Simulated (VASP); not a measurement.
Here is a VASP 6.6.1 calculation.

Contents of INCAR:

```
  ALGO = Normal
  EDIFF = 1E-6
  ENCUT = 600
  GGA = PS
  GGA_COMPAT = False
  ISIF = 2
  ISMEAR = 0
  LASPH = True
  LCHARG = False
  LREAL = False
  LWAVE = False
  NBANDS = 34
  NELM = 120
  PREC = Accurate
  SIGMA = 0.05
```

KPOINTS

```
k-points
0
Gamma
  12 12 12
```

The input POSCAR:

```
Hf3N4
1.0
    1.6922732647      0.9770344249      8.3155249964
   -1.6922732647      0.9770344249      8.3155249964
    0.0000000000     -1.9540688499      8.3155249964
Hf N
3 4
Direct
    0.2196059471      0.2196059471      0.2196059471
    0.7777203392      0.7777203392      0.7777203392
    0.0000000000      0.0000000000      0.0000000000
    0.6216725705      0.6216725705      0.6216725705
    0.8676170468      0.8676170468      0.8676170468
    0.1323829532      0.1323829532      0.1323829532
    0.3783274295      0.3783274295      0.3783274295
```

Potentials or basis: VASP PAW PBE potentials, release 64 (Hf_pv, N).

Run with:

```bash
$ cat potpaw_PBE.64/Hf_pv/POTCAR potpaw_PBE.64/N/POTCAR > POTCAR
$ mpirun -np 1 vasp_std > vasp.out
```

Question: Predict the pressure.

Answer: -0.4 GPa.

Question: Estimate the largest force.

Answer: 1.185 eV/Å.

Question: What does it give for the band gap on the k mesh?

Answer: 1.16 eV (least direct gap 1.58 eV).

Forces on the atoms (eV/Å):
```
Hf   0.000  0.000  1.185
Hf   0.000  0.000 -0.241
Hf   0.000  0.000 -0.488
N    0.000  0.000  0.038
N    0.000  0.000 -0.511
N    0.000  0.000 -0.188
N    0.000  0.000  0.204
```

Caveat: the cell differs from its parent crystal (atom 1 (Hf) moved -0.067 Å along Cartesian [0 0 1]); the PAW data sets were made with another functional, which shifts forces and pressure a little; spin-orbit coupling is left out, which moves the levels of the heavy elements. A k mesh can miss the band edges.

Time and hardware: the PBEsol single point behind this (7 atoms in its input) took 58 min on one MPI rank of Intel Xeon 8259CL. The host was shared with other jobs, which can slow a run.
